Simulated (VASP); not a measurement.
# Ta5N (P4/mmm) in VASP: single point with PBE

Aim: the single point of Ta5N with PBE.

All numbers are computed with VASP 6.6.1; they aren't measurements. Logs are shortened: lines on timing, memory, paths and dates and some standing lists are left out, and cuts for length are marked.

### Step 1. The cell of the first run

Symmetry: P4/mmm, No. 123, tetragonal system. The conventional cell has a = 6.497 Å, b = 6.497 Å, c = 2.810 Å, α = 90.00°, β = 90.00°, γ = 90.00°. Ta (site symmetry m2m) has 1 N at 1.99 Å and 1 Ta at 2.53 Å within 2.6 Å. Ta (site symmetry 4/mmm) has 10 Ta at 2.81 to 3.49 Å within 3.7 Å. Within 2.6 Å of N (site symmetry 4/mmm) lie 4 Ta at 1.99 Å.

The cell was generated, and may not be a known phase.

### Step 2. Single point, PBE

INCAR reads:

```
SYSTEM = Ta5N
  PREC = Accurate
  ENCUT = 600
  EDIFF = 1E-6
  ISMEAR = 0
  SIGMA = 0.2
  LREAL = .FALSE.
  LASPH = .TRUE.
  NELM = 120
  ALGO = Normal
  ISIF = 2
  LWAVE = .FALSE.
  LCHARG = .TRUE.
  GGA = PE
  LELF = .TRUE.
  LVHAR = .TRUE.
  NBANDS = 39
  GGA_COMPAT = .FALSE.
```

KPOINTS reads:

```
regular mesh
0
G
  3 3 4
  0 0 0
```

POSCAR reads:

```
Ta5N
1.0
    6.4967408755      0.0000000000      0.0000000000
    0.0000000000      6.4967408755      0.0000000000
    0.0000000000      0.0000000000      2.8098844568
Ta N
5 1
Direct
    0.1943896992      0.5000000000      0.0000000000
    0.8056103008      0.5000000000      0.0000000000
    0.5000000000      0.1943896992      0.0000000000
    0.5000000000      0.8056103008      0.0000000000
    0.0000000000      0.0000000000      0.0000000000
    0.5000000000      0.5000000000      0.0000000000
```

Potentials or basis: VASP PAW PBE potentials, release 64 (Ta_pv, N).

Command:

```console
$ cat potpaw_PBE.64/Ta_pv/POTCAR potpaw_PBE.64/N/POTCAR > POTCAR
$ mpirun -np 1 vasp_std > vasp.out
```

OUTCAR:

```text
SYSTEM = Ta5N
   PREC = Accurate
   ENCUT = 600
   EDIFF = 1E-6
   ISMEAR = 0
   LREAL = .FALSE.
   LASPH = .TRUE.
   NELM = 120
   ISIF = 2
   GGA = PE

 ion  position               nearest neighbor table
   1  0.194  0.500  0.000-   6 1.99   2 2.53   4 2.81   3 2.81   5 3.49   5 3.49
   2  0.806  0.500  0.000-   6 1.99   1 2.53   4 2.81   3 2.81   5 3.49   5 3.49
   3  0.500  0.194  0.000-   6 1.99   4 2.53   1 2.81   2 2.81   5 3.49   5 3.49
   4  0.500  0.806  0.000-   6 1.99   3 2.53   1 2.81   2 2.81   5 3.49   5 3.49
   5  0.000  0.000  0.000-   1 3.49   2 3.49   3 3.49   4 3.49   1 3.49   2 3.49   3 3.49   4 3.49

   6  0.500  0.500  0.000-   1 1.99   2 1.99   3 1.99   4 1.99

  LATTYP: Found a simple tetragonal cell.
 ALAT       =     6.4967408755
 C/A-ratio  =     0.4325067770

  Lattice vectors:

 A1 = (   6.4967408755,   0.0000000000,   0.0000000000)
 A2 = (   0.0000000000,   6.4967408755,   0.0000000000)
 A3 = (   0.0000000000,   0.0000000000,   2.8098844568)

Analysis of symmetry for initial positions (statically):
=====================================================================
 Subroutine PRICEL returns:
 Original cell was already a primitive cell.

 Routine SETGRP: Setting up the symmetry group for a
 simple tetragonal supercell.

 Subroutine GETGRP returns: Found 16 space group operations
 (whereof 16 operations were pure point group operations)
 out of a pool of 16 trial point group operations.

The static configuration has the point symmetry D_4h.

Analysis of symmetry for dynamics (positions and initial velocities):
=====================================================================
 Subroutine PRICEL returns:
 Original cell was already a primitive cell.

 Routine SETGRP: Setting up the symmetry group for a
 simple tetragonal supercell.

 Subroutine GETGRP returns: Found 16 space group operations
 (whereof 16 operations were pure point group operations)
 out of a pool of 16 trial point group operations.

The dynamic configuration has the point symmetry D_4h.

 Subroutine INISYM returns: Found 16 space group operations
 (whereof 16 operations are pure point group operations),
 and found     1 'primitive' translations

----------------------------------------------------------------------------------------

                                     Primitive cell

  volume of cell :     118.5986

  direct lattice vectors                    reciprocal lattice vectors
     6.496740875  0.000000000  0.000000000     0.153923332  0.000000000  0.000000000
     0.000000000  6.496740875  0.000000000     0.000000000  0.153923332  0.000000000
     0.000000000  0.000000000  2.809884457     0.000000000  0.000000000  0.355886520

  length of vectors
     6.496740875  6.496740875  2.809884457     0.153923332  0.153923332  0.355886520

  position of ions in fractional coordinates (direct lattice)
     0.194389699  0.500000000  0.000000000
     0.805610301  0.500000000  0.000000000
     0.500000000  0.194389699  0.000000000
     0.500000000  0.805610301  0.000000000
     0.000000000  0.000000000  0.000000000
     0.500000000  0.500000000  0.000000000

  ion indices of the primitive-cell ions
   primitive index   ion index
                 1           1
                 2           2
                 3           3
                 4           4
                 5           5
                 6           6

----------------------------------------------------------------------------------------

 KPOINTS: regular mesh

Automatic generation of k-mesh.
 Grid dimensions read from file:
 generate k-points for:    3    3    4

 Generating k-lattice:

  Cartesian coordinates                     Fractional coordinates (reciprocal lattice)
     0.051307777  0.000000000  0.000000000     0.333333333  0.000000000  0.000000000
     0.000000000  0.051307777  0.000000000     0.000000000  0.333333333  0.000000000
     0.000000000  0.000000000  0.088971630     0.000000000  0.000000000  0.250000000

  Length of vectors
     0.051307777  0.051307777  0.088971630

  Shift w.r.t. Gamma in fractional coordinates (k-lattice)
     0.000000000  0.000000000  0.000000000

 Subroutine IBZKPT returns following result:
 ===========================================

 Found      9 irreducible k-points:

 Following reciprocal coordinates:
            Coordinates               Weight
  0.000000  0.000000  0.000000      1.000000
  0.333333  0.000000  0.000000      4.000000
  0.333333  0.333333  0.000000      4.000000
  0.000000  0.000000  0.250000      2.000000
  0.333333  0.000000  0.250000      8.000000
  0.333333  0.333333  0.250000      8.000000
  0.000000  0.000000  0.500000      1.000000
  0.333333  0.000000  0.500000      4.000000
  0.333333  0.333333  0.500000      4.000000
   k-points           NKPTS =      9   k-points in BZ     NKDIM =      9   number of bands    NBANDS=     39
   number of dos      NEDOS =    301   number of ions     NIONS =      6
   total plane-waves  NPLWV =  69984
   dimension x,y,z NGX =    54 NGY =   54 NGZ =   24
   dimension x,y,z NGXF=   108 NGYF=  108 NGZF=   48
   ions per type =               5   1
   NGX,Y,Z   is equivalent  to a cutoff of  13.82, 13.82, 14.20 a.u.
   NGXF,Y,Z  is equivalent  to a cutoff of  27.64, 27.64, 28.40 a.u.
 SYSTEM =  Ta5N
   PREC   = accura    normal or accurate (medium, high low for compatibility)
   ISTART =      0    job   : 0-new  1-cont  2-samecut
   ICHARG =      2    charge: 1-file 2-atom 10-const
   ISPIN  =      1    spin polarized calculation?
   LNONCOLLINEAR =      F non collinear calculations
   LSORBIT =      F    spin-orbit coupling
   LASPH  =      T    aspherical Exc in radial PAW
   ENCUT  =  600.0 eV  44.10 Ry    6.64 a.u.  12.98 12.98  5.61*2*pi/ulx,y,z
   NELM   =    120;   NELMIN=  2; NELMDL= -5     # of ELM steps
   EDIFF  = 0.1E-05   stopping-criterion for ELM
   LREAL  =      F    real-space projection
   EDIFFG = 0.1E-04   stopping-criterion for IOM
   NSW    =      0    number of steps for IOM
   IBRION =     -1    ionic relax: 0-MD 1-quasi-New 2-CG
   NFREE  =      0    steps in history (QN), initial steepest desc. (CG)
   ISIF   =      2    stress and relaxation
   ISYM   =      2    0-nonsym 1-usesym 2-fastsym
   POTIM  = 0.5000    time-step for ionic-motion
   TEBEG  =    0.0;   TEEND  =   0.0 temperature during run
   PSTRESS=    0.0 pullay stress
   NELECT =      60.0000    total number of electrons
   NUPDOWN=      -1.0000    fix difference up-down
   EMIN   =  10.00;   EMAX   =-10.00  energy-range for DOS
   EFERMI =   0.00;   METHOD = LEGACY
   ISMEAR =     0;   SIGMA  =   0.20  broadening in eV -4-tet -1-fermi 0-gaus
   EFERMI_NEDOS =   21; number of points for ismear=-14 and -15
   IALGO  =     38    algorithm
   IMIX   =      4    mixing-type and parameters
     AMIX     =   0.40;   BMIX     =  1.00
     AMIX_MAG =   1.60;   BMIX_MAG =  1.00
  volume/ion in A,a.u.               =      19.77       133.39
  Fermi-wavevector in a.u.,A,eV,Ry     =   1.304464  2.465079 23.152028  1.701626
  Thomas-Fermi vector in A             =   2.435398
   LORBIT       =      0    0 simple, 1 ext, 2 COOP (PROOUT), +10 PAW based schemes
   GGA     = PE    functional components
   LHFCALC =     F    Hartree Fock is set to
   AEXX    =    0.0000 exact exchange contribution
   IVDW    =     0    specifies the selected vdW correction
   LEPSILON=     F    determine dielectric tensor
   LRPA    =     F    only Hartree local field effects (RPA)
 non-spin polarized calculation
 Gauss-broadening in eV      SIGMA  =   0.20
  energy-cutoff  :      600.00
  volume of cell :      118.60
 maximum number of plane-waves:      3988
 NGX is ok and might be reduce to    54

 number of electron      59.9999998 magnetization

 Free energy of the ion-electron system (eV)
  ---------------------------------------------------
  ext. energy  EPLUGINS =         0.00000000
  ---------------------------------------------------
  free energy    TOTEN  =       -60.59843565 eV

  energy without entropy =      -60.42069209  energy(sigma->0) =      -60.50956387

 E-fermi :   4.3532     XC(G=0): -11.4178

 val. band max:        4.2875962487   @ k =   0.3333   0.0000   0.2500
 cond. band min:       4.3555404121   @ k =   0.3333   0.0000   0.2500
 fundamental gap:      0.0679441634
 Fermi energy:         4.3532225384

 k-point     1 :       0.0000    0.0000    0.0000
  band No.  band energies     occupation
      1     -31.3091      2.00000
      2     -30.7398      2.00000
      3     -30.7398      2.00000
      4     -30.6277      2.00000
      5     -30.1900      2.00000
      6     -30.1900      2.00000
[... 31 lines left out ...]
     38       7.1727      0.00000
     39       7.4436      0.00000

 k-point     2 :       0.3333    0.0000    0.0000
  band No.  band energies     occupation
      1     -31.1831      2.00000
      2     -30.8566      2.00000
      3     -30.7420      2.00000
      4     -30.7337      2.00000
      5     -30.2364      2.00000
      6     -30.1639      2.00000
[... 31 lines left out ...]
     38       7.7189      0.00000
     39       7.7213      0.00000

 k-point     3 :       0.3333    0.3333    0.0000
  band No.  band energies     occupation
      1     -31.0867      2.00000
      2     -30.9161      2.00000
      3     -30.7355      2.00000
      4     -30.7347      2.00000
      5     -30.2891      2.00000
      6     -30.1855      2.00000
[... 31 lines left out ...]
     38       7.6001      0.00000
     39       7.8465      0.00000

 k-point     4 :       0.0000    0.0000    0.2500
  band No.  band energies     occupation
      1     -31.2431      2.00000
      2     -30.6923      2.00000
      3     -30.6923      2.00000
      4     -30.6136      2.00000
      5     -30.5752      2.00000
      6     -30.2112      2.00000
[... 31 lines left out ...]
     38       5.9059      0.00000
     39       6.0095      0.00000
[... 124 lines left out ...]
     38       5.7672      0.00000
     39       5.9789      0.00000

 k-point     8 :       0.3333    0.0000    0.5000
  band No.  band energies     occupation
      1     -31.0545      2.00000
      2     -31.0369      2.00000
      3     -30.7410      2.00000
      4     -30.6461      2.00000
      5     -30.6447      2.00000
      6     -30.6392      2.00000
[... 31 lines left out ...]
     38       6.9227      0.00000
     39       7.2640      0.00000

 k-point     9 :       0.3333    0.3333    0.5000
  band No.  band energies     occupation
      1     -31.0367      2.00000
      2     -30.9627      2.00000
      3     -30.7993      2.00000
      4     -30.6407      2.00000
      5     -30.6400      2.00000
      6     -30.6250      2.00000
[... 31 lines left out ...]
     38       7.2317      0.00000
     39       7.4315      0.00000

------------------------ aborting loop because EDIFF is reached ----------------------------------------

  FORCE on cell =-STRESS in cart. coord.  units (eV):
  Direction    XX          YY          ZZ          XY          YZ          ZX
  --------------------------------------------------------------------------------------
  -------------------------------------------------------------------------------------
  Total        0.3122305      0.3122305     -0.0476342      0.0000000      0.0000000      0.0000000
  in kB        4.2179982      4.2179982     -0.6435018      0.0000000      0.0000000      0.0000000
  external PRESSURE =       2.5974982 kB  Pullay stress =       0.0000000 kB

 VOLUME and BASIS-vectors are now :
 -----------------------------------------------------------------------------
  energy-cutoff  :      600.00
  volume of cell :      118.60
      direct lattice vectors                 reciprocal lattice vectors
     6.496740875  0.000000000  0.000000000     0.153923332  0.000000000  0.000000000
     0.000000000  6.496740875  0.000000000     0.000000000  0.153923332  0.000000000
     0.000000000  0.000000000  2.809884457     0.000000000  0.000000000  0.355886520

 POSITION                                       TOTAL-FORCE (eV/Angst)
 -----------------------------------------------------------------------------------
      1.26290      3.24837      0.00000        -0.037895     -0.000000     -0.000000
      5.23384      3.24837      0.00000         0.037895      0.000000      0.000000
      3.24837      1.26290      0.00000        -0.000000     -0.037895     -0.000000
      3.24837      5.23384      0.00000         0.000000      0.037895      0.000000
      0.00000      0.00000      0.00000        -0.000000      0.000000     -0.000000
      3.24837      3.24837      0.00000        -0.000000      0.000000     -0.000000
 -----------------------------------------------------------------------------------
    total drift:                                0.000000     -0.000000      0.000000

  FREE ENERGIE OF THE ION-ELECTRON SYSTEM (eV)
  ---------------------------------------------------
  free  energy   TOTEN  =       -60.5984356541 eV

  energy  without entropy=      -60.4206920872  energy(sigma->0) =      -60.50956387
```

Run time: 25 s. Hardware: 1 thread of Intel Xeon 8481C, shared host; peak memory 0.26 GiB.

Results:

- Free energy: -60.5984 eV
- Pressure: 0.3 GPa
- Largest force: 0.038 eV/Å
- Band gap on the k mesh: zero (bands 30 and 31 overlap by 0.90 eV)

Forces on the atoms (eV/Å):
```
Ta  -0.038  0.000  0.000
Ta   0.038  0.000  0.000
Ta   0.000 -0.038  0.000
Ta   0.000  0.038  0.000
Ta   0.000  0.000  0.000
N    0.000  0.000  0.000
```

Caveat: the k points lie up to 0.56 Å⁻¹ apart, too coarse for converged energies and pressures of a metal; spin-orbit coupling is left out, which moves the levels of the heavy elements.

The gap in the log of VASP goes by the Fermi energy; the results here count the filled bands.